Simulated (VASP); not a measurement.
Input of a VASP 6.6.1 run:

File INCAR:

```
SYSTEM = ZrC
PREC     = Accurate       ! precision mode
ENCUT    = 600            ! plane-wave cutoff, eV
EDIFF    = 1E-7           ! SCF threshold, eV
ISMEAR   = 0              ! smearing method
SIGMA    = 0.1            ! smearing width, eV
LREAL    = .False.        ! projectors in reciprocal space
LASPH    = .True.         ! aspherical terms in the spheres
NELM     = 120            ! most SCF steps
ALGO     = Normal         ! electronic algorithm
ISIF     = 3              ! what is computed and relaxed
LWAVE    = .False.        ! write WAVECAR
LCHARG   = .False.        ! write CHGCAR
GGA      = PS             ! functional
IBRION   = 2              ! ionic algorithm
NSW      = 100            ! ionic steps
EDIFFG   = -0.005         ! ionic threshold
GGA_COMPAT= .False.      
NELMIN   = 4
```

File KPOINTS:

```
regular mesh
0
Gamma
  16 16 16
  0 0 0
```

File POSCAR:

```
ZrC
1.0
    0.0000000000      2.3345629349      2.3345629349
    2.3345629349      0.0000000000      2.3345629349
    2.3345629349      2.3345629349      0.0000000000
Zr C
1 1
Direct
    0.0000000000      0.0000000000      0.0000000000
    0.5000000000      0.5000000000      0.5000000000
```

Potentials or basis: VASP PAW PBE potentials, release 64 (Zr_sv, C).

Launch:

```sh
$ cat potpaw_PBE.64/Zr_sv/POTCAR potpaw_PBE.64/C/POTCAR > POTCAR
$ mpirun -np 1 vasp_std > vasp.out
```

**Question.** What does it give for the relaxed cell?

**Answer.** a = 3.303 Å, b = 3.303 Å, c = 3.303 Å, α = 60.00°, β = 60.00°, γ = 60.00°.

**Question.** Estimate the band gap on the k mesh.

**Answer.** Zero (bands 8 and 9 overlap by 1.33 eV).

**Question.** Predict the relaxed volume.

**Answer.** 12.74 Å³/atom.

**Question.** Estimate the space group after relaxing (to 0.1 Å).

**Answer.** Fm-3m (No. 225).

Final structure:
```xyz
2
Lattice="0.0000 2.3354 2.3354 2.3354 0.0000 2.3354 2.3354 2.3354 0.0000" Properties=species:S:1:pos:R:3 pbc="T T T"
Zr    0.0000    0.0000    0.0000
C     2.3354    2.3354    2.3354
```

Caveat: the PAW data sets were made with another functional, which shifts forces and pressure a little.

Cost: the PBEsol cell relaxation behind this (2 atoms in its input) took 83 s of wall time on one MPI rank of Intel Xeon 8259CL. The host was shared with other jobs, which can slow a run.
